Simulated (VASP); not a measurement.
The system is Ag.

```
Ag
1.0
     0.00000    2.04500    2.04500
     2.04500    0.00000    2.04500
     2.04500    2.04500    0.00000
Ag
1
Cartesian
  0.0000 0.0000 0.0000
```

```yaml
Program: VASP 6.6.1
Task: relaxation of cell and atoms
Functional: PBEsol
Potentials_or_basis: VASP PAW PBE potentials, release 64 (Ag)
Cutoff: 600 eV
k_mesh: 34 × 34 × 34
Occupations: gaussian, width 0.1 eV
Spin: no spin polarisation
```

At the start: pressure -3.0 GPa; volume 17.10 Å³/atom.

**Question.** Where does the relaxation end?

**Answer.** Over 14 steps the energy falls by 5.0 meV/atom and the volume is 16.62 Å³/atom (-2.8 %); space group Fm-3m (No. 225, to 0.1 Å) before and after.

Step by step:
```csv
step,energy change (eV),largest force (eV/Å),pressure (GPa),volume (Å³)
1,0.0000,0.0000,-3.05,17.10
2,-0.0028,0.0000,2.48,16.31
3,-0.0050,0.0000,0.36,16.61
4,-0.0049,0.0000,-0.31,16.66
5,-0.0050,0.0000,-0.20,16.64
6,-0.0050,0.0000,-0.08,16.62
7,-0.0050,0.0000,-0.05,16.62
8,-0.0050,0.0000,-0.05,16.62
9,-0.0050,0.0000,-0.04,16.62
10,-0.0050,0.0000,-0.05,16.62
11,-0.0050,0.0000,-0.05,16.62
12,-0.0050,0.0000,-0.04,16.62
13,-0.0050,0.0000,-0.04,16.62
14,-0.0050,0.0000,-0.01,16.62
```

Final structure:
```yaml
crystal:
  lattice:
    - [0.00000, 2.02549, 2.02549]
    - [2.02549, 0.00000, 2.02549]
    - [2.02549, 2.02549, 0.00000]
  atoms:
    - { symbol: Ag, position: [0.00000, 0.00000, 0.00000] }
```

Caveat: the PAW data sets were made with another functional, which shifts forces and pressure a little.

Timing: the PBEsol cell relaxation behind this took 7.2 min on one MPI rank of Intel Xeon 8259CL. Command: `mpirun -np 1 vasp_std > vasp.out`. The host was shared, so the time is rough.
